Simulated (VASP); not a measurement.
Input of a VASP 6.6.1 run:

File INCAR:

```
SYSTEM = H2CO
  PREC = Accurate
  ENCUT = 520
  EDIFF = 1E-6
  ISMEAR = -1
  SIGMA = 0.02
  LREAL = Auto
  LASPH = .TRUE.
  NELM = 100
  ALGO = Normal
  ISIF = 2
  LWAVE = .FALSE.
  LCHARG = .FALSE.
  GGA = PE
  NBANDS = 70
```

File KPOINTS:

```
Automatic mesh
0
G
  1 1 1
  0 0 0
```

POSCAR

```
H2CO
1.0
    7.8729940000      0.0000000000      0.0000000000
    0.0000000000      7.8729940000      0.0000000000
    0.0000000000      0.0000000000      7.8729940000
O C H
8 8 16
Direct
    1.1017409641      0.5840217838      0.9562689874
    0.4542744476      0.2248826812     -0.0562683015
    0.6911982913     -0.0320716617      0.3221773064
    1.0126007971      0.6185829686      0.5267373505
    0.5648041901      0.7996322619      0.9176813802
    0.9797797382      1.0851272083      0.8290492791
    0.5056907194      0.5253020642      0.4645373793
    0.1660740501      1.0146330608      0.3390959018
    0.9501086880      0.5758927290      0.9195485225
    0.3531058197      0.3336214914     -0.0897244428
    0.7591648107      0.0229645799      0.1959356250
    1.0405444231      0.5223044753      0.4160424865
    0.4931668943      0.8469204981      0.7875529945
    0.9857876178      1.0030872626      0.6979936731
    0.5194593061      0.5146072765      0.3143530911
    0.2663535626      0.9398330546      0.2532200583
    0.9140868137      0.5922905568      0.7873751714
    0.8450914608      0.5598124424      1.0061864648
    0.3612856812      0.4641944348     -0.0245776893
    0.2498414199      0.3142006713     -0.1900420602
    0.8900934003      0.0913883587      0.2129431319
    0.7072023680      0.0091959933      0.0674965585
    0.9588601236      0.4955039976      0.3048649599
    1.1690978045      0.4776454802      0.4086247240
    0.4529661778      0.9830821667      0.7815832198
    0.4587962343      0.7583138003      0.6809226579
    0.8689451561      0.9447866974      0.6342695041
    1.0992641427      0.9858384244      0.6178970796
    0.5704691252      0.6163093735      0.2419536964
    0.4636482639      0.4099710987      0.2478345595
    0.3666584783      0.8670272072      0.3087643659
    0.2706086147      0.9244513587      0.1187350073
```

Potentials or basis: VASP PAW PBE potentials, release 64 (O, C, H).

Launch:

```sh
$ cat potpaw_PBE.64/O/POTCAR potpaw_PBE.64/C/POTCAR potpaw_PBE.64/H/POTCAR > POTCAR
$ mpirun -np 1 vasp_gam > vasp.out
```

Task: Estimate the pressure.

Result: 2.3 GPa.

Task: Predict the band gap on the k mesh.

Result: 2.64 eV.

Task: What does it give for the largest force?

Result: 4.218 eV/Å.

Stress tensor (GPa, compression positive):
```
 1.54 -1.48 -1.02
-1.48  1.73  0.18
-1.02  0.18  3.66
```

Caveat: the k points lie up to 0.80 Å⁻¹ apart.

Run time: the PBE single point behind this (32 atoms in its input) took 66 s of wall time on one MPI rank of Intel Xeon Platinum 8488C (Sapphire Rapids). The host was shared, so the time is rough.
